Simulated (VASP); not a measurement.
# ScAl3 (I4/mmm) in VASP: further runs, part 2 of 2

VASP 6.6.1. The steps go on from the part before.

**4. Single point, PBEsol**

Input file INCAR:

```
SYSTEM = ScAl3
PREC     = Accurate       ! precision mode
ENCUT    = 520            ! plane-wave cutoff, eV
EDIFF    = 1E-6           ! SCF threshold, eV
ISMEAR   = 0              ! smearing method
SIGMA    = 0.1            ! smearing width, eV
LREAL    = .False.        ! projectors in reciprocal space
LASPH    = .True.         ! aspherical terms in the spheres
NELM     = 100            ! most SCF steps
ALGO     = Fast           ! electronic algorithm
ISIF     = 2              ! what is computed and relaxed
LWAVE    = .False.        ! write WAVECAR
LCHARG   = .False.        ! write CHGCAR
GGA      = PS             ! functional
NBANDS   = 18             ! bands
```

Input file KPOINTS:

```
Automatic mesh
0
Gamma
  14 14 14
  0 0 0
```

Input file POSCAR:

```
ScAl3
1.0
   -2.0127950000      2.0127950000      4.4231960000
    2.0127950000     -2.0127950000      4.4231960000
    2.0127950000      2.0127950000     -4.4231960000
Sc Al
1 3
Direct
    0.0000000000      0.0000000000      0.0000000000
    0.7500000000      0.2500000000      0.5000000000
    0.2500000000      0.7500000000      0.5000000000
    0.5000000000      0.5000000000      0.0000000000
```

Potentials or basis: VASP PAW PBE potentials, release 64 (Sc_sv, Al).

Run with:

```
$ cat potpaw_PBE.64/Sc_sv/POTCAR potpaw_PBE.64/Al/POTCAR > POTCAR
$ mpirun -np 1 vasp_std > vasp.out
```

OUTCAR:

```text
SYSTEM = ScAl3
   PREC = Accurate
   ENCUT = 520
   EDIFF = 1E-6
   ISMEAR = 0
   LREAL = .False.
   LASPH = .True.
   NELM = 100
   ISIF = 2
   GGA = PS

 ion  position               nearest neighbor table
   1  0.000  0.000  0.000-   4 2.85   4 2.85   4 2.85   4 2.85   2 2.99   2 2.99   3 2.99   3 2.99
                             3 2.99   2 2.99   3 2.99   2 2.99
   2  0.750  0.250  0.500-   3 2.85   3 2.85   3 2.85   3 2.85   4 2.99   4 2.99   1 2.99   1 2.99
                             4 2.99   1 2.99   4 2.99   1 2.99
   3  0.250  0.750  0.500-   2 2.85   2 2.85   2 2.85   2 2.85   1 2.99   1 2.99   4 2.99   4 2.99
                             4 2.99   1 2.99   4 2.99   1 2.99
   4  0.500  0.500  0.000-   1 2.85   1 2.85   1 2.85   1 2.85   3 2.99   3 2.99   2 2.99   2 2.99
                             3 2.99   2 2.99   3 2.99   2 2.99

  LATTYP: Found a body centered tetragonal cell.
 ALAT       =     4.0255900000
 C/A-ratio  =     2.1975392427

  Lattice vectors:

 A1 = (  -2.0127950000,   2.0127950000,   4.4231960000)
 A2 = (   2.0127950000,  -2.0127950000,   4.4231960000)
 A3 = (   2.0127950000,   2.0127950000,  -4.4231960000)

Analysis of symmetry for initial positions (statically):
=====================================================================
[... 183 lines left out ...]

 k-point     1 :       0.0000    0.0000    0.0000
  band No.  band energies     occupation
      1     -42.2562      2.00000
      2     -21.0439      2.00000
      3     -21.0252      2.00000
      4     -21.0252      2.00000
      5      -2.9821      2.00000
      6       3.8550      2.00000
[... 481 lines left out ...]
      5      -1.6974      2.00000
      6       1.8297      2.00000
[... 10 lines left out ...]
     17      11.2551      0.00000
     18      12.1325      0.00000

 [... further k-points ...]

------------------------ aborting loop because EDIFF is reached ----------------------------------------

  FORCE on cell =-STRESS in cart. coord.  units (eV):
  Direction    XX          YY          ZZ          XY          YZ          ZX
  --------------------------------------------------------------------------------------
  -------------------------------------------------------------------------------------
  Total       -0.9944084     -0.9944084     -1.0942096      0.0000000      0.0000000      0.0000000
  in kB      -22.2269612    -22.2269612    -24.4577120      0.0000000      0.0000000      0.0000000
  external PRESSURE =     -22.9705448 kB  Pullay stress =       0.0000000 kB

 VOLUME and BASIS-vectors are now :
 -----------------------------------------------------------------------------
  energy-cutoff  :      520.00
  volume of cell :       71.68
      direct lattice vectors                 reciprocal lattice vectors
    -2.012795000  2.012795000  4.423196000     0.000000000  0.248410792  0.113040435
     2.012795000 -2.012795000  4.423196000     0.248410792  0.000000000  0.113040435
     2.012795000  2.012795000 -4.423196000     0.248410792  0.248410792  0.000000000

 POSITION                                       TOTAL-FORCE (eV/Angst)
 -----------------------------------------------------------------------------------
      0.00000      0.00000      0.00000         0.000000      0.000000     -0.000000
      0.00000      2.01279      2.21160        -0.000000     -0.000000      0.000000
      2.01279      0.00000      2.21160         0.000000      0.000000     -0.000000
      0.00000      0.00000      4.42320         0.000000      0.000000     -0.000000
 -----------------------------------------------------------------------------------
    total drift:                               -0.000000     -0.000000      0.000000

  FREE ENERGIE OF THE ION-ELECTRON SYSTEM (eV)
  ---------------------------------------------------
  free  energy   TOTEN  =       -20.3675779395 eV

  energy  without entropy=      -20.3563367566  energy(sigma->0) =      -20.36195735
```

OSZICAR:

```text
N       E                     dE             d eps       ncg     rms          rms(c)
DAV:   1     0.105947952483E+03    0.10595E+03   -0.81904E+03  8792   0.997E+02
DAV:   2    -0.166723607595E+02   -0.12262E+03   -0.11970E+03  8858   0.287E+02
DAV:   3    -0.214255024328E+02   -0.47531E+01   -0.45677E+01 13446   0.547E+01
DAV:   4    -0.215435034091E+02   -0.11800E+00   -0.11766E+00 13580   0.877E+00
DAV:   5    -0.215456639440E+02   -0.21605E-02   -0.21604E-02 13254   0.104E+00    0.821E+00
RMM:   6    -0.203251001035E+02    0.12206E+01   -0.20966E+00  9378   0.153E+01    0.243E+00
RMM:   7    -0.204137750848E+02   -0.88675E-01   -0.19208E+00 12215   0.615E+00    0.127E+00
RMM:   8    -0.203691656001E+02    0.44609E-01   -0.15172E-01 10171   0.437E+00    0.140E+00
RMM:   9    -0.203724427128E+02   -0.32771E-02   -0.10487E-01 12092   0.263E+00    0.594E-01
RMM:  10    -0.203669823483E+02    0.54604E-02   -0.24879E-02 11341   0.151E+00    0.159E-01
RMM:  11    -0.203676678876E+02   -0.68554E-03   -0.64520E-03 12629   0.543E-01    0.103E-01
RMM:  12    -0.203676035696E+02    0.64318E-04   -0.11544E-03 13667   0.278E-01    0.379E-02
RMM:  13    -0.203676165464E+02   -0.12977E-04   -0.29753E-04 13525   0.117E-01    0.280E-02
RMM:  14    -0.203675887966E+02    0.27750E-04   -0.87392E-05 12743   0.593E-02    0.192E-02
RMM:  15    -0.203675768001E+02    0.11996E-04   -0.41335E-05 12502   0.634E-02    0.683E-03
RMM:  16    -0.203675775974E+02   -0.79730E-06   -0.14370E-05 11501   0.259E-02    0.250E-03
RMM:  17    -0.203675779395E+02   -0.34212E-06   -0.25272E-06 10046   0.197E-02
   1 F= -.20367578E+02 E0= -.20361957E+02  d E =-.112412E-01
```

stdout:

```text
POSCAR found type information on POSCAR ScAl
 POSCAR found :  2 types and       4 ions
 scaLAPACK will be used
 -----------------------------------------------------------------------------
|                                                                             |
|                                                                             |
|     You enforced a specific xc type in the INCAR file but a different       |
|     I HOPE YOU KNOW WHAT YOU ARE DOING!                                     |
|                                                                             |
 -----------------------------------------------------------------------------

 LDA part: xc-table for (Slater+PW92), standard interpolation
 POSCAR, INCAR and KPOINTS ok, starting setup
 FFT: planning ... GRIDC
 FFT: planning ... GRID_SOFT
 FFT: planning ... GRID
 WAVECAR not read
 entering main loop
```

Run time: 12 min. Hardware: 1 thread of Oxide Virtual Turin-like, shared host; peak memory 0.43 GiB.

What came out:

```yaml
Free_energy: -20.3676 eV
Pressure: -2.3 GPa
Band_gap_on_the_k_mesh: zero (bands 10 and 11 overlap by 2.11 eV)
```

Caveat: the PAW data sets were made with another functional, which shifts forces and pressure a little.

**5. The runs side by side**

| task | cell | cutoff (eV) | gap on the mesh (eV) | pressure (GPa) |
| --- | --- | --- | --- | --- |
| relaxation of shape and atoms at fixed volume | relaxed from a = 5.254 Å, angles 134.9, 134.9, 65.7°, 4 atoms | 600 | none | -2.3 |
| relaxation of shape and atoms at fixed volume | relaxed from a = 5.309 Å, angles 135.0, 135.0, 65.6°, 4 atoms | 600 | none | -4.4 |
| single point | a = 5.260 Å, angles 135.0, 135.0, 65.5°, 4 atoms | 520 | none | -2.3 |

Alike in all rows: level PBEsol; potentials or basis VASP PAW PBE potentials, release 64 (Sc_sv, Al); no spin polarisation; k mesh 14 × 14 × 14; smearing gaussian 0.1 eV.

Caveats: the PAW data sets were made with another functional, which shifts forces and pressure a little.

Absolute energies hang on the potentials; compare differences alone.
